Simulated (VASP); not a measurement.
# CrB3: single point with PBE

CrB3:

```
Cr B
1.0
    -1.44745    1.44745    3.39047
     1.44745   -1.44745    3.39047
     1.44745    1.44745   -3.39047
Cr B
1 3
Direct
  0.00000 0.00000 0.00000
  0.50000 0.50000 0.00000
  0.25000 0.75000 0.50000
  0.75000 0.25000 0.50000
```

```json
{
  "Program": "VASP 6.6.1",
  "Task": "single point",
  "Functional": "PBE",
  "Potentials or basis": "VASP PAW PBE potentials, release 64 (Cr_pv, B)",
  "Cutoff": "520 eV",
  "k mesh": "22 × 22 × 22",
  "Occupations": "gaussian, width 0.1 eV",
  "Spin": "no spin polarisation"
}
```

```yaml
Pressure: -0.1 GPa
Band_gap_on_the_k_mesh: zero (an odd number of electrons rules out a gap without spin polarisation)
```

Stress tensor (GPa, compression positive):
```
 0.00  0.00  0.00
 0.00  0.00  0.00
 0.00  0.00 -0.18
```

Levels at points of the mesh, in eV from the Fermi level:
```csv
k point,band 7,band 8,band 9,band 10,band 11,band 12,band 13,band 14
"(0.00, 0.00, 0.00)",-4.67,-4.46,-4.46,-0.78,0.71,0.71,2.81,2.81
"(0.50, 0.00, 0.00)",-5.49,-4.69,-3.20,-1.66,0.41,1.51,2.07,3.82
"(0.50, 0.50, 0.00)",-7.57,-5.86,-5.16,-4.40,0.46,0.98,2.80,2.82
"(0.50, 0.50, 0.50)",-3.72,-3.72,-2.37,-1.01,-1.01,-0.72,4.24,4.24
```

Run time: 8.9 min on 1 thread of Intel(R) Xeon(R) Platinum 8488C (Sapphire Rapids), on a shared host, peak memory 0.5 GiB.

Caveat: the run has no spin polarisation. Spin polarisation is off, so any magnetic state and its effect on volume and gap are missing.
